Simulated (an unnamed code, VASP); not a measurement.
**PbS: VASP beside the unnamed code**

Contents of INCAR:

```
PREC = Accurate
ENCUT = 500
EDIFF = 1E-7
ISMEAR = 0
SIGMA = 0.01
LREAL = F
LASPH = T
NELM = 120
ALGO = Normal
ISIF = 3
LWAVE = F
LCHARG = F
GGA = PE
IBRION = 2
NSW = 80
EDIFFG = -0.001
GGA_COMPAT = F
NELMIN = 4
```

The input KPOINTS:

```
Automatic mesh
0
Gamma
  12 12 12
```

Contents of POSCAR:

```
PbS
1.0
   -2.1249249151      2.1249249151      3.0052256439
    2.1249249151     -2.1249249151      3.0052256439
    2.1249249151      2.1249249151     -3.0052256439
Pb S
1 1
Direct
    0.5010137311      0.5010137311      0.0000000000
    0.9989970460      0.9989970460      0.0000000000
```

Input for the unnamed code:

```yaml
crystal:
  lattice:
    - [-2.1249249151, 2.1249249151, 3.0052256439]
    - [2.1249249151, -2.1249249151, 3.0052256439]
    - [2.1249249151, 2.1249249151, -3.0052256439]
  atoms:
    - { symbol: Pb, position: [0.5010137311, 0.5010137311, 0.0] }
    - { symbol: S, position: [0.998997046, 0.998997046, 0.0] }
basis:
  ecutwfc: 420
kpoints:
  mp_grid: { grid: [12, 12, 12] }
hamiltonian:
  xc: pbe
scf:
  occupations: { method: fixed }
output:
  forces: true
  stress: true
  eigenvalues: true
relax:
  adjacent_minimum: "off"
  f_tol: 0.001
  max_steps: 60
  cell: { stress_tol: 0.01 }
```

Alike in both runs: task relaxation of cell and atoms; functional PBE; k mesh 12 × 12 × 12; no spin polarisation.

```csv
,VASP,unnamed code
version,VASP 6.6.1,unnamed code
potentials or method,"VASP PAW PBE potentials, release 64 (Pb_d, S)","scalar-relativistic, plane waves, PAW"
plane-wave cutoff (eV),500,420
occupations,"gaussian, width 0.01 eV",fixed
valence electrons in the cell,20,20
```

The unnamed code gave:

* gap on the k mesh at the Fermi level, each at its own relaxed structure (eV): 0.49
* relaxed volume (Å³/atom): 27.12
* relaxed length of the cell vector where the two differ most in proportion (Å): 4.249

Which values does VASP return?

gap on the k mesh at the Fermi level, each at its own relaxed structure (eV): 0.50; relaxed volume (Å³/atom): 27.09; relaxed length of the cell vector where the two differ most in proportion (Å): 4.247.

Spin-orbit coupling is off throughout.

Run times:

|  | VASP | unnamed code |
| --- | --- | --- |
| wall time | not given | 60 s |
| run on | 1 core | 1 thread |
| processor | virtual AMD Turin | Arm Neoverse V2 |
| launch command | `mpirun -np 1 vasp_std > vasp.out` | `dft run input.yaml --threads 1 --pin off --max-ram 2560MiB --backend cpu --events-out ev --progress --plain --runs-dir out` |

Each run was timed once on a shared host, so it is rough. The unnamed code's time covers its whole relaxation, of 6 steps. The unnamed code was a development build.
